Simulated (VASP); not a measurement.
# Mo (Cmcm) in VASP: further runs, part 2 of 2

VASP 6.6.1. The steps go on from the part before.

## Step 3: Single point, PBEsol (atoms displaced along a vibrational mode)

The input, INCAR:

```
SYSTEM = Mo
PREC = Accurate ; ENCUT = 520
EDIFF = 1E-6 ; ISMEAR = 0
SIGMA = 0.15 ; LREAL = .FALSE.
LASPH = .TRUE. ; NELM = 80
ALGO = Fast ; ISIF = 2
LWAVE = .FALSE. ; LCHARG = .FALSE.
GGA = PS ; NBANDS = 21
```

The input, KPOINTS:

```
regular mesh
0
G
  24 24 14
  0 0 0
```

The input, POSCAR:

```
Mo
1.0
   -1.5646534271      1.5646534271      1.5646534271
    1.5646534271     -1.5646534271      1.5646534271
    3.1293068543      3.1293068543      0.0000000000
Mo
2
Direct
   -0.0508416187      0.0508416187      0.0000000000
    0.5508416187      0.4491583813      0.5000000000
```

Potentials or basis: VASP PAW PBE potentials, release 64 (Mo_sv).

On the command line:

```sh
$ cat potpaw_PBE.64/Mo_sv/POTCAR > POTCAR
$ mpirun -np 1 vasp_std > vasp.out
```

OUTCAR:

```text
SYSTEM = Mo
   PREC = Accurate
   ENCUT = 520
   EDIFF = 1E-6
   ISMEAR = 0
   LREAL = .FALSE.
   LASPH = .TRUE.
   NELM = 80
   ISIF = 2
   GGA = PS

 ion  position               nearest neighbor table
   1  0.949  0.051  0.000-   2 2.75   2 2.75   2 2.75   2 2.75   2 2.83   2 2.83   2 3.46   2 3.46

   2  0.551  0.449  0.500-   1 2.75   1 2.75   1 2.75   1 2.75   1 2.83   1 2.83   1 3.46   1 3.46

  LATTYP: Found a base centered orthorhombic cell.
 ALAT       =     3.1293068542
 B/A-ratio  =     1.4142135624
 C/A-ratio  =     1.4142135624

  Lattice vectors:

 A1 = (  -1.5646534271,   1.5646534271,   1.5646534271)
 A2 = (   1.5646534271,  -1.5646534271,   1.5646534271)
 A3 = (   3.1293068543,   3.1293068543,   0.0000000000)

Analysis of symmetry for initial positions (statically):
=====================================================================
 Subroutine PRICEL returns:
 Original cell was already a primitive cell.

 Routine SETGRP: Setting up the symmetry group for a
 base centered orthorhombic supercell.

 Subroutine GETGRP returns: Found  8 space group operations
 (whereof  4 operations were pure point group operations)
[... 160 lines left out ...]
  ---------------------------------------------------
  ext. energy  EPLUGINS =         0.00000000
  ---------------------------------------------------
  free energy    TOTEN  =       -23.03399293 eV

  energy without entropy =      -23.01141224  energy(sigma->0) =      -23.02270259

 E-fermi :  12.6413     XC(G=0): -13.6291

 val. band max:       12.6385985647   @ k =  -0.2500   0.0833   0.4286
 cond. band min:      12.6418757401   @ k =  -0.4583   0.1667   0.2143
 fundamental gap:      0.0032771754
 Fermi energy:        12.6412826114

 k-point     1 :       0.0000    0.0000    0.0000
  band No.  band energies     occupation
      1     -48.3405      2.00000
      2     -48.0470      2.00000
      3     -23.0797      2.00000
      4     -22.0185      2.00000
      5     -21.6704      2.00000
      6     -21.6448      2.00000
[... 565 lines left out ...]
     20      20.2257      0.00000
     21      23.8579      0.00000

 [... further k-points ...]
[... 5 lines left out ...]
  --------------------------------------------------------------------------------------
  -------------------------------------------------------------------------------------
  Total        1.0282662      1.0282662      0.1091282      1.8049260      0.0000000      0.0000000
  in kB       53.7615376     53.7615376      5.7056233     94.3681671      0.0000000      0.0000000
  external PRESSURE =      37.7428995 kB  Pullay stress =       0.0000000 kB

 VOLUME and BASIS-vectors are now :
 -----------------------------------------------------------------------------
  energy-cutoff  :      520.00
  volume of cell :       30.64
      direct lattice vectors                 reciprocal lattice vectors
    -1.564653427  1.564653427  1.564653427    -0.159779793  0.159779793  0.319559585
     1.564653427 -1.564653427  1.564653427     0.159779793 -0.159779793  0.319559585
     3.129306854  3.129306854  0.000000000     0.159779793  0.159779793  0.000000000

 POSITION                                       TOTAL-FORCE (eV/Angst)
 -----------------------------------------------------------------------------------
     -1.40555      1.40555      1.56465        -1.191068      1.191068      0.000000
      1.40555      1.72375      1.56465         1.191068     -1.191068      0.000000
 -----------------------------------------------------------------------------------
    total drift:                               -0.000000      0.000000      0.000000

  FREE ENERGIE OF THE ION-ELECTRON SYSTEM (eV)
  ---------------------------------------------------
  free  energy   TOTEN  =       -23.0339929314 eV

  energy  without entropy=      -23.0114122435  energy(sigma->0) =      -23.02270259
```

OSZICAR:

```text
N       E                     dE             d eps       ncg     rms          rms(c)
DAV:   1     0.267297465649E+03    0.26730E+03   -0.16849E+04 52760   0.139E+03
DAV:   2    -0.187405240128E+02   -0.28604E+03   -0.27782E+03 59084   0.434E+02
DAV:   3    -0.244148592049E+02   -0.56743E+01   -0.55989E+01 61205   0.620E+01
DAV:   4    -0.244408164434E+02   -0.25957E-01   -0.25935E-01 57952   0.449E+00
DAV:   5    -0.244409903080E+02   -0.17386E-03   -0.17386E-03 62156   0.355E-01    0.231E+01
RMM:   6    -0.232142359114E+02    0.12268E+01   -0.20750E+00 53352   0.109E+01    0.711E+00
RMM:   7    -0.230418839919E+02    0.17235E+00   -0.77064E-01 55102   0.589E+00    0.147E+00
RMM:   8    -0.230350208052E+02    0.68632E-02   -0.43781E-02 58326   0.179E+00    0.486E-01
RMM:   9    -0.230339517412E+02    0.10691E-02   -0.68044E-03 58860   0.570E-01    0.852E-02
RMM:  10    -0.230339955837E+02   -0.43842E-04   -0.13979E-03 61011   0.256E-01    0.679E-02
RMM:  11    -0.230339926044E+02    0.29793E-05   -0.10753E-04 58799   0.981E-02    0.689E-03
RMM:  12    -0.230339926642E+02   -0.59710E-07   -0.16298E-05 60743   0.391E-02    0.137E-02
RMM:  13    -0.230339929314E+02   -0.26721E-06   -0.43340E-06 45513   0.171E-02
   1 F= -.23033993E+02 E0= -.23022703E+02  d E =-.225807E-01
```

stdout:

```text
POSCAR found type information on POSCAR Mo
 POSCAR found :  1 types and       2 ions
 scaLAPACK will be used
 -----------------------------------------------------------------------------
|                                                                             |
|                                                                             |
|     You enforced a specific xc type in the INCAR file but a different       |
|     I HOPE YOU KNOW WHAT YOU ARE DOING!                                     |
|                                                                             |
 -----------------------------------------------------------------------------

 LDA part: xc-table for (Slater+PW92), standard interpolation
 POSCAR, INCAR and KPOINTS ok, starting setup
 FFT: planning ... GRIDC
 FFT: planning ... GRID_SOFT
 FFT: planning ... GRID
 WAVECAR not read
 entering main loop
```

Wall time 4.7 min (1 thread of Intel Xeon 8481C, shared host); peak memory 0.68 GiB.

Results:

```yaml
Free_energy: -23.0340 eV
Pressure: 3.8 GPa
Largest_force: 1.684 eV/Å
Band_gap_on_the_k_mesh: zero (bands 14 and 15 overlap by 2.57 eV)
```

Forces on the atoms (eV/Å):
```
Mo  -1.191  1.191  0.000
Mo   1.191 -1.191  0.000
```

Caveat: the cell differs from its parent crystal (atoms displaced along a vibrational mode); the cell stands under pressure; the PAW data sets were made with another functional, which shifts forces and pressure a little.

## Step 4: Single point, PBEsol

The input, INCAR:

```
PREC = Accurate ; ENCUT = 520
EDIFF = 1E-6 ; ISMEAR = 0
SIGMA = 0.15 ; LREAL = F
LASPH = T ; NELM = 60
ALGO = Fast ; ISIF = 2
LWAVE = F ; LCHARG = F
GGA = PS ; NBANDS = 21
```

The input, KPOINTS:

```
Automatic mesh
0
Gamma
  24 24 14
```

The input, POSCAR:

```
Mo
1.0
   -1.5646534271      1.5646534271      1.5646534271
    1.5646534271     -1.5646534271      1.5646534271
    3.1293068543      3.1293068543      0.0000000000
Mo
2
Direct
    0.0338944124     -0.0338944124      0.0000000000
    0.4661055876      0.5338944124      0.5000000000
```

On the command line:

```sh
$ cat potpaw_PBE.64/Mo_sv/POTCAR > POTCAR
$ mpirun -np 1 vasp_std > vasp.out
```

Wall time 9.7 min (1 thread of Intel Xeon 8481C, shared host); peak memory 0.67 GiB.

The run converged. Its results:

| Quantity | Value |
| --- | --- |
| Free energy | -23.2885 eV |
| Pressure | 2.3 GPa |
| Largest force | 1.614 eV/Å |
| Band gap on the k mesh | zero (bands 14 and 15 overlap by 2.66 eV) |

Forces on the atoms (eV/Å):
```
Mo   1.141 -1.141  0.000
Mo  -1.141  1.141  0.000
```

Stress tensor (GPa, compression positive):
```
2.98 5.52 0.00
5.52 2.98 0.00
0.00 0.00 0.82
```

Levels at points of the mesh, in eV from the Fermi level:
```csv
k point,band 12,band 13,band 14,band 15,band 16,band 17
"(0.00, 0.00, 0.00)",-1.47,-1.12,-1.11,1.42,1.57,1.61
"(0.50, 0.00, 0.00)",-2.24,-1.66,-1.25,0.25,2.47,2.78
"(0.50, 0.50, 0.00)",-3.37,1.25,1.70,1.77,4.12,4.34
"(0.00, 0.00, 0.50)",-2.63,-1.54,-1.54,0.68,0.68,1.40
"(0.50, 0.00, 0.50)",-3.35,1.48,1.48,1.68,1.68,2.56
"(0.50, 0.50, 0.50)",-3.29,-0.72,-0.72,0.71,0.71,4.60
```

Caveat: the PAW data sets were made with another functional, which shifts forces and pressure a little.

## Step 5: The runs side by side

| cell | gap on the mesh (eV) | pressure (GPa) | largest force (eV/Å) |
| --- | --- | --- | --- |
| as given, atomic positions A | none | 5.4 | 1.32 |
| as given, atomic positions B | none | 3.8 | 1.68 |
| as given, atomic positions C | none | 2.3 | 1.61 |

Alike in all rows: task single point; level PBEsol; potentials or basis VASP PAW PBE potentials, release 64 (Mo_sv); no spin polarisation; k mesh 24 × 24 × 14; cutoff (eV) 520; smearing gaussian 0.15 eV.

Caveats: the PAW data sets were made with another functional, which shifts forces and pressure a little; the stress differs along the axes, from 0 to 8 GPa (at least some runs); the cell stands under pressure (at least some runs).

Absolute energies hang on the potentials; compare differences alone.
